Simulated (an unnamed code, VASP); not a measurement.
Si4O7: VASP beside the unnamed code

The input INCAR:

```
  PREC = Accurate
  ENCUT = 520
  EDIFF = 1E-6
  ISMEAR = 0
  SIGMA = 0.05
  LREAL = F
  LASPH = T
  NELM = 120
  ALGO = Normal
  ISIF = 2
  LWAVE = F
  LCHARG = F
  GGA = PS
  NBANDS = 40
  GGA_COMPAT = F
```

KPOINTS

```
Automatic mesh
0
Gamma
  4 4 4
```

Contents of POSCAR:

```
Si4O7
1.0
    5.0280710683      0.0000000000      0.0000000000
    0.0000000000      5.0280710683      0.0000000000
    0.0000000000      0.0000000000      7.0088699743
Si O
4 7
Direct
    0.2980688188      0.2980688188      0.0000000000
    0.2019311812      0.7980688188      0.2500000000
    0.7019311812      0.7019311812      0.5000000000
    0.7980688188      0.2019311812      0.7500000000
    0.3980464015      0.7395636083      0.4283767439
    0.7604363917      0.8980464015      0.6783767439
    0.6019535985      0.2604363917      0.9283767439
    0.7395636083      0.3980464015      0.5716232561
    0.8980464015      0.7604363917      0.3216232561
    0.2749511982      0.6386949089     -0.0026124694
    0.1019535985      0.2395636083      0.8216232561
```

Input for the unnamed code:

```yaml
crystal:
  lattice:
    - [5.0280710683, 0.0, 0.0]
    - [0.0, 5.0280710683, 0.0]
    - [0.0, 0.0, 7.0088699743]
  atoms:
    - { symbol: Si, position: [0.2980688188, 0.2980688188, 0.0] }
    - { symbol: Si, position: [0.2019311812, 0.7980688188, 0.25] }
    - { symbol: Si, position: [0.7019311812, 0.7019311812, 0.5] }
    - { symbol: Si, position: [0.7980688188, 0.2019311812, 0.75] }
    - { symbol: O, position: [0.3980464015, 0.7395636083, 0.4283767439] }
    - { symbol: O, position: [0.7604363917, 0.8980464015, 0.6783767439] }
    - { symbol: O, position: [0.6019535985, 0.2604363917, 0.9283767439] }
    - { symbol: O, position: [0.7395636083, 0.3980464015, 0.5716232561] }
    - { symbol: O, position: [0.8980464015, 0.7604363917, 0.3216232561] }
    - { symbol: O, position: [0.2749511982, 0.6386949089, -0.0026124694] }
    - { symbol: O, position: [0.1019535985, 0.2395636083, 0.8216232561] }
basis:
  ecutwfc: 420
kpoints:
  mp_grid: { grid: [4, 4, 4] }
hamiltonian:
  xc: pbesol
  pseudopotentials: { kind: paw, paw: { folder: soft_1 } }
scf:
  occupations: { method: gaussian, width: 0.05 }
output:
  forces: true
  stress: true
  eigenvalues: true
  write_density: true
  write_potential: true
  elf: true
  volumetric_format: npy
```

Change from the starting cell: O vacancy; atom 10 moved -0.125 of the way to it and -0.450 Å across, host rigid.

Alike in both runs: task single point; functional PBEsol; k mesh 4 × 4 × 4; occupations gaussian, width 0.05 eV; no spin polarisation.

```csv
,VASP,unnamed code
version,VASP 6.6.1,unnamed code
potentials or method,"VASP PAW PBE potentials, release 64 (Si, O)","scalar-relativistic, plane waves, PAW"
plane-wave cutoff (eV),520,420
valence electrons in the cell,58,58
```

VASP gave:

| Property | Result |
| --- | --- |
| gap on the k mesh at the Fermi level (eV) | 2.49 |
| least direct gap on the mesh (eV) | 2.54 |
| pressure (GPa) | -3.6 |
| traceless stress, the component that is largest in VASP (GPa) | 5.32 |
| rms of the force components (eV/Å) | 1.250 |

Q: Estimate the unnamed code's values.

A: gap on the k mesh at the Fermi level (eV): 2.49; least direct gap on the mesh (eV): 2.54; pressure (GPa): -3.9; traceless stress, the component that is largest in VASP (GPa): 5.20; rms of the force components (eV/Å): 1.241.

VASP's potentials were made for PBE, not for PBEsol, and the unnamed code warns of the same on its side. Atom by atom the forces differ by 0.031 eV/Å (rms over components).

Cost of the runs:

|  | VASP | unnamed code |
| --- | --- | --- |
| wall time | not given | 12 s |
| run on | 1 core | 4 threads |
| processor | virtual AMD Turin | Arm Neoverse V1 |
| launch command | `mpirun -np 1 vasp_std > vasp.out` | `dft run input.yaml --threads 4 --pin off --max-ram 8192MiB --backend cpu --events-out ev --progress --plain --runs-dir out` |

Each time is that of a single run on a host shared with other jobs, which can slow it. A run may also have computed things that aren't shown. The unnamed code was a development build.
